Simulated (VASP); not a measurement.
A run of VASP 6.6.1:

Contents of INCAR:

```
SYSTEM = Ga3As3CO
PREC = Accurate ; ENCUT = 520
EDIFF = 1E-7 ; ISMEAR = 0
SIGMA = 0.05 ; LREAL = .FALSE.
LASPH = .TRUE. ; NELM = 100
ALGO = Normal ; ISIF = 2
LWAVE = .FALSE. ; LCHARG = .TRUE.
LDIPOL = .TRUE. ; IDIPOL = 3
DIPOL = 0.5 0.5 0.320 ; GGA = PE
IVDW = 12 ; LELF = .TRUE.
LVHAR = .TRUE. ; LVACPOTAV = .TRUE.
NBANDS = 42
```

KPOINTS

```
Automatic mesh
0
G
  7 5 1
  0 0 0
```

Contents of POSCAR:

```
Ga3As3CO
1.0
    4.0137031122      0.0000000000      0.0000000000
    0.0000000000      5.6762333766      0.0000000000
    0.0000000000      0.0000000000     23.3352699183
Ga As O C
3 3 1 1
Direct
    0.5000000000      0.5000000000      0.1714143446
    0.0000000000      0.0653835280      0.2680035050
    0.5000000000      0.4894639658      0.3228546360
    0.0000000000      0.2500000000      0.1714143446
    0.5000000000      0.8102208721      0.2504948971
    0.0000000000      0.2887573246      0.3593388869
    0.5000000000      0.2887573246      0.4836142868
    0.5000000000      0.2887573246      0.5328959109
```

Potentials or basis: VASP PAW PBE potentials, release 64 (Ga_d, As, O, C).

Command:

```bash
$ cat potpaw_PBE.64/Ga_d/POTCAR potpaw_PBE.64/As/POTCAR potpaw_PBE.64/O/POTCAR potpaw_PBE.64/C/POTCAR > POTCAR
$ mpirun -np 1 vasp_std > vasp.out
```

Hardware: 1 thread of Intel(R) Xeon(R) Platinum 8259CL CPU @ 2.50GHz (Skylake/Cascade Lake), with other jobs on the host.

**Question.** Estimate the wall time of this run.

**Answer.** Run time: 9.7 min on 1 thread of Intel(R) Xeon(R) Platinum 8259CL CPU @ 2.50GHz (Skylake/Cascade Lake), on a shared host, peak memory 0.67 GiB. Counts: scf iterations 25, k points 12.
